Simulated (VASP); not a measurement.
# Zr2Cl (P2/m) in VASP: single point with PBE

Aim: the single point of Zr2Cl with PBE.

Everything below comes from runs of VASP 6.6.1. Logs are shortened: lines on timing, memory, paths and dates and some standing lists are left out, and cuts for length are marked.

## (1) The cell of the first run

The typed cell holds 3 atoms: a = 3.057 Å, b = 4.266 Å, c = 5.520 Å, α = 90.00°, β = 90.05°, γ = 90.00°.

The cell was generated, and may not be a known phase.

## (2) Single point, PBE

The input, INCAR:

```
SYSTEM = Zr2Cl
PREC = Accurate ; ENCUT = 500
EDIFF = 1E-6 ; ISMEAR = 0
SIGMA = 0.2 ; LREAL = .FALSE.
LASPH = .TRUE. ; NELM = 120
ALGO = Normal ; ISIF = 2
LWAVE = .FALSE. ; LCHARG = .FALSE.
GGA = PE ; NBANDS = 22
GGA_COMPAT = .FALSE.
```

The input, KPOINTS:

```
Automatic mesh
0
G
  7 5 3
  0 0 0
```

The input, POSCAR:

```
Zr2Cl
1.0
    3.0519800407      0.0000000000      0.1686729821
    0.0000000000      4.2656371670      0.0000000000
   -0.3093547785      0.0000000000      5.5112717079
Zr Cl
2 1
Direct
    0.5000000000      0.5000000000      0.0000000000
    0.0000000000      0.5000000000      0.5000000000
    0.0000000000      0.0000000000      0.0000000000
```

Potentials or basis: VASP PAW PBE potentials, release 64 (Zr_sv, Cl).

Command:

```bash
cat potpaw_PBE.64/Zr_sv/POTCAR potpaw_PBE.64/Cl/POTCAR > POTCAR
mpirun -np 1 vasp_std > vasp.out
```

OUTCAR:

```text
SYSTEM = Zr2Cl
   PREC = Accurate
   ENCUT = 500
   EDIFF = 1E-6
   ISMEAR = 0
   LREAL = .FALSE.
   LASPH = .TRUE.
   NELM = 120
   ISIF = 2
   GGA = PE

 ion  position               nearest neighbor table
   1  0.500  0.500  0.000-   3 2.62   3 2.62   3 2.62   3 2.62   2 3.15   2 3.15   2 3.16   2 3.16

   2  0.000  0.500  0.500-   1 3.15   1 3.15   1 3.16   1 3.16
   3  0.000  0.000  0.000-   1 2.62   1 2.62   1 2.62   1 2.62

  LATTYP: Found a simple monoclinic cell.
 ALAT       =     3.0566374897
 B/A-ratio  =     1.3955325685
 C/A-ratio  =     1.8058887059
 COS(beta)  =    -0.0008618755

  Lattice vectors:

 A1 = (   3.0519800407,   0.0000000000,   0.1686729821)
 A2 = (   0.0000000000,   4.2656371670,   0.0000000000)
 A3 = (  -0.3093547785,   0.0000000000,   5.5112717079)

Analysis of symmetry for initial positions (statically):
=====================================================================
 Subroutine PRICEL returns:
 Original cell was already a primitive cell.

 Routine SETGRP: Setting up the symmetry group for a
 simple monoclinic supercell.

 Subroutine GETGRP returns: Found  4 space group operations
 (whereof  4 operations were pure point group operations)
 out of a pool of  4 trial point group operations.

The static configuration has the point symmetry C_2h.

Analysis of symmetry for dynamics (positions and initial velocities):
=====================================================================
 Subroutine PRICEL returns:
 Original cell was already a primitive cell.

 Routine SETGRP: Setting up the symmetry group for a
 simple monoclinic supercell.

 Subroutine GETGRP returns: Found  4 space group operations
 (whereof  4 operations were pure point group operations)
 out of a pool of  4 trial point group operations.

The dynamic configuration has the point symmetry C_2h.

 Subroutine INISYM returns: Found  4 space group operations
 (whereof  4 operations are pure point group operations),
 and found     1 'primitive' translations

----------------------------------------------------------------------------------------

                                     Primitive cell

  volume of cell :      71.9718

  direct lattice vectors                    reciprocal lattice vectors
     3.051980041  0.000000000  0.168672982     0.326642831  0.000000000  0.018334883
     0.000000000  4.265637167  0.000000000     0.000000000  0.234431566  0.000000000
    -0.309354778  0.000000000  5.511271708    -0.009996934  0.000000000  0.180885185

  length of vectors
     3.056637490  4.265637167  5.519947121     0.327157007  0.234431566  0.181161223

  position of ions in fractional coordinates (direct lattice)
     0.500000000  0.500000000  1.000000000
     0.000000000  0.500000000  0.500000000
     0.000000000  0.000000000  0.000000000

  ion indices of the primitive-cell ions
   primitive index   ion index
                 1           1
                 2           2
                 3           3

----------------------------------------------------------------------------------------

 KPOINTS: Automatic mesh

Automatic generation of k-mesh.
 Grid dimensions read from file:
 generate k-points for:    7    5    3

 Generating k-lattice:

  Cartesian coordinates                     Fractional coordinates (reciprocal lattice)
     0.046663262  0.000000000  0.002619269     0.142857143  0.000000000  0.000000000
     0.000000000  0.046886313  0.000000000     0.000000000  0.200000000  0.000000000
    -0.003332311  0.000000000  0.060295062     0.000000000  0.000000000  0.333333333

  Length of vectors
     0.046736715  0.046886313  0.060387074

  Shift w.r.t. Gamma in fractional coordinates (k-lattice)
     0.000000000  0.000000000  0.000000000

 Subroutine IBZKPT returns following result:
 ===========================================

 Found     33 irreducible k-points:

 Following reciprocal coordinates:
            Coordinates               Weight
  0.000000  0.000000  0.000000      1.000000
  0.142857  0.000000  0.000000      2.000000
  0.285714  0.000000  0.000000      2.000000
  0.428571  0.000000  0.000000      2.000000
  0.000000  0.200000  0.000000      2.000000
  0.142857  0.200000  0.000000      4.000000
[... 16 lines left out ...]
  0.428571  0.200000  0.333333      4.000000
 -0.428571  0.200000  0.333333      4.000000
 [... further k-points ...]
   k-points           NKPTS =     33   k-points in BZ     NKDIM =     33   number of bands    NBANDS=     22
   number of dos      NEDOS =    301   number of ions     NIONS =      3
   total plane-waves  NPLWV =  30720
   dimension x,y,z NGX =    24 NGY =   32 NGZ =   40
   dimension x,y,z NGXF=    48 NGYF=   64 NGZF=   80
   ions per type =               2   1
   NGX,Y,Z   is equivalent  to a cutoff of  13.05, 12.47, 12.05 a.u.
   NGXF,Y,Z  is equivalent  to a cutoff of  26.11, 24.94, 24.09 a.u.
 SYSTEM =  Zr2Cl
   PREC   = accura    normal or accurate (medium, high low for compatibility)
   ISTART =      0    job   : 0-new  1-cont  2-samecut
   ICHARG =      2    charge: 1-file 2-atom 10-const
   ISPIN  =      1    spin polarized calculation?
   LNONCOLLINEAR =      F non collinear calculations
   LSORBIT =      F    spin-orbit coupling
   LASPH  =      T    aspherical Exc in radial PAW
   ENCUT  =  500.0 eV  36.75 Ry    6.06 a.u.   5.57  7.78 10.06*2*pi/ulx,y,z
   NELM   =    120;   NELMIN=  2; NELMDL= -5     # of ELM steps
   EDIFF  = 0.1E-05   stopping-criterion for ELM
   LREAL  =      F    real-space projection
   EDIFFG = 0.1E-04   stopping-criterion for IOM
   NSW    =      0    number of steps for IOM
   IBRION =     -1    ionic relax: 0-MD 1-quasi-New 2-CG
   NFREE  =      0    steps in history (QN), initial steepest desc. (CG)
   ISIF   =      2    stress and relaxation
   ISYM   =      2    0-nonsym 1-usesym 2-fastsym
   POTIM  = 0.5000    time-step for ionic-motion
   TEBEG  =    0.0;   TEEND  =   0.0 temperature during run
   PSTRESS=    0.0 pullay stress
   NELECT =      31.0000    total number of electrons
   NUPDOWN=      -1.0000    fix difference up-down
   EMIN   =  10.00;   EMAX   =-10.00  energy-range for DOS
   EFERMI =   0.00;   METHOD = LEGACY
   ISMEAR =     0;   SIGMA  =   0.20  broadening in eV -4-tet -1-fermi 0-gaus
   EFERMI_NEDOS =   21; number of points for ismear=-14 and -15
   IALGO  =     38    algorithm
   IMIX   =      4    mixing-type and parameters
     AMIX     =   0.40;   BMIX     =  1.00
     AMIX_MAG =   1.60;   BMIX_MAG =  1.00
  volume/ion in A,a.u.               =      23.99       161.90
  Fermi-wavevector in a.u.,A,eV,Ry     =   1.236349  2.336361 20.797317  1.528560
  Thomas-Fermi vector in A             =   2.370961
   LORBIT       =      0    0 simple, 1 ext, 2 COOP (PROOUT), +10 PAW based schemes
   GGA     = PE    functional components
   LHFCALC =     F    Hartree Fock is set to
   AEXX    =    0.0000 exact exchange contribution
   IVDW    =     0    specifies the selected vdW correction
   LEPSILON=     F    determine dielectric tensor
   LRPA    =     F    only Hartree local field effects (RPA)
 non-spin polarized calculation
 Gauss-broadening in eV      SIGMA  =   0.20
  energy-cutoff  :      500.00
  volume of cell :       71.97
 maximum number of plane-waves:      1848
 NGX is ok and might be reduce to    24

 number of electron      31.0000001 magnetization

 Free energy of the ion-electron system (eV)
  ---------------------------------------------------
  ext. energy  EPLUGINS =         0.00000000
  ---------------------------------------------------
  free energy    TOTEN  =       -18.47557606 eV

  energy without entropy =      -18.39672198  energy(sigma->0) =      -18.43614902

 E-fermi :   7.6027     XC(G=0): -10.1669

 val. band max:        7.5435924197   @ k =   0.1429   0.4000   0.0000
 cond. band min:       7.6066089966   @ k =   0.2857   0.2000   0.0000
 fundamental gap:      0.0630165768
 Fermi energy:         7.6026783506

 k-point     1 :       0.0000    0.0000    0.0000
  band No.  band energies     occupation
      1     -41.6633      2.00000
      2     -41.5408      2.00000
      3     -20.0202      2.00000
      4     -19.9778      2.00000
      5     -19.7283      2.00000
      6     -19.3554      2.00000
[... 14 lines left out ...]
     21      10.8761      0.00000
     22      11.0570      0.00000

 k-point     2 :       0.1429    0.0000    0.0000
  band No.  band energies     occupation
      1     -41.6429      2.00000
      2     -41.5307      2.00000
      3     -19.9931      2.00000
      4     -19.9220      2.00000
      5     -19.7155      2.00000
      6     -19.5237      2.00000
[... 14 lines left out ...]
     21      10.2000      0.00000
     22      10.6964      0.00000

 k-point     3 :       0.2857    0.0000    0.0000
  band No.  band energies     occupation
      1     -41.5944      2.00000
      2     -41.5101      2.00000
      3     -19.9306      2.00000
      4     -19.8866      2.00000
      5     -19.7730      2.00000
      6     -19.6873      2.00000
[... 14 lines left out ...]
     21      10.3691      0.00000
     22      10.8421      0.00000

 k-point     4 :       0.4286    0.0000    0.0000
  band No.  band energies     occupation
      1     -41.5498      2.00000
      2     -41.4988      2.00000
      3     -20.1636      2.00000
      4     -19.8785      2.00000
      5     -19.7645      2.00000
      6     -19.6658      2.00000
[... 14 lines left out ...]
     21      11.9770      0.00000
     22      12.2915      0.00000

 k-point     5 :       0.0000    0.2000    0.0000
  band No.  band energies     occupation
      1     -41.6626      2.00000
      2     -41.5404      2.00000
      3     -20.0661      2.00000
      4     -19.9760      2.00000
      5     -19.7373      2.00000
      6     -19.3536      2.00000
[... 417 lines left out ...]
 k-point    22 :       0.2857    0.2000    0.3333
  band No.  band energies     occupation
      1     -41.5811      2.00000
      2     -41.5227      2.00000
      3     -19.9755      2.00000
      4     -19.9464      2.00000
      5     -19.7005      2.00000
      6     -19.6792      2.00000
[... 14 lines left out ...]
     21      10.0203      0.00000
     22      10.6520      0.00000

 k-point    23 :       0.4286    0.2000    0.3333
  band No.  band energies     occupation
      1     -41.5468      2.00000
      2     -41.5010      2.00000
      3     -20.2234      2.00000
      4     -19.8978      2.00000
      5     -19.8709      2.00000
      6     -19.6739      2.00000
[... 14 lines left out ...]
     21      10.2485      0.00000
     22      11.7059      0.00000

 k-point    24 :      -0.4286    0.2000    0.3333
  band No.  band energies     occupation
      1     -41.5469      2.00000
      2     -41.5009      2.00000
      3     -20.2235      2.00000
      4     -19.8978      2.00000
      5     -19.8711      2.00000
      6     -19.6739      2.00000
[... 14 lines left out ...]
     21      10.2488      0.00000
     22      11.7071      0.00000

 [... further k-points ...]

------------------------ aborting loop because EDIFF is reached ----------------------------------------

  FORCE on cell =-STRESS in cart. coord.  units (eV):
  Direction    XX          YY          ZZ          XY          YZ          ZX
  --------------------------------------------------------------------------------------
  -------------------------------------------------------------------------------------
  Total        0.0316846      0.0921980      0.0382238      0.0000000      0.0000000      0.0098323
  in kB        0.7053355      2.0524362      0.8509073      0.0000000      0.0000000      0.2188779
  external PRESSURE =       1.2028930 kB  Pullay stress =       0.0000000 kB

 VOLUME and BASIS-vectors are now :
 -----------------------------------------------------------------------------
  energy-cutoff  :      500.00
  volume of cell :       71.97
      direct lattice vectors                 reciprocal lattice vectors
     3.051980041  0.000000000  0.168672982     0.326642831  0.000000000  0.018334883
     0.000000000  4.265637167  0.000000000     0.000000000  0.234431566  0.000000000
    -0.309354778  0.000000000  5.511271708    -0.009996934  0.000000000  0.180885185

 POSITION                                       TOTAL-FORCE (eV/Angst)
 -----------------------------------------------------------------------------------
      1.52599      2.13282      0.08434         0.000000      0.000000      0.000000
     -0.15468      2.13282      2.75564         0.000000      0.000000      0.000000
      0.00000      0.00000      0.00000         0.000000      0.000000      0.000000
 -----------------------------------------------------------------------------------
    total drift:                                0.000000     -0.000000     -0.000000

  FREE ENERGIE OF THE ION-ELECTRON SYSTEM (eV)
  ---------------------------------------------------
  free  energy   TOTEN  =       -18.4755760593 eV

  energy  without entropy=      -18.3967219828  energy(sigma->0) =      -18.43614902
```

It took 40 s on 1 thread of Intel Xeon 8481C, shared host; peak memory 0.2 GiB.

What came out:

| Item | Value |
| --- | --- |
| Free energy | -18.4756 eV |
| Pressure | 0.1 GPa |
| Band gap on the k mesh | zero (an odd number of electrons rules out a gap without spin polarisation) |

Levels at points of the mesh, in eV from the Fermi level:
| k point | band 11 | band 12 | band 13 | band 14 | band 15 | band 16 | band 17 | band 18 | band 19 | band 20 |
| --- | --- | --- | --- | --- | --- | --- | --- | --- | --- | --- |
| (0.00, 0.00, 0.00) | -6.44 | -4.48 | -3.97 | -2.89 | -1.20 | -0.77 | 0.38 | 1.24 | 1.47 | 2.24 |

Caveat: the k points lie up to 0.38 Å⁻¹ apart, too coarse for converged energies and pressures of a metal.

The gap in the log of VASP goes by the Fermi energy; the results here count the filled bands.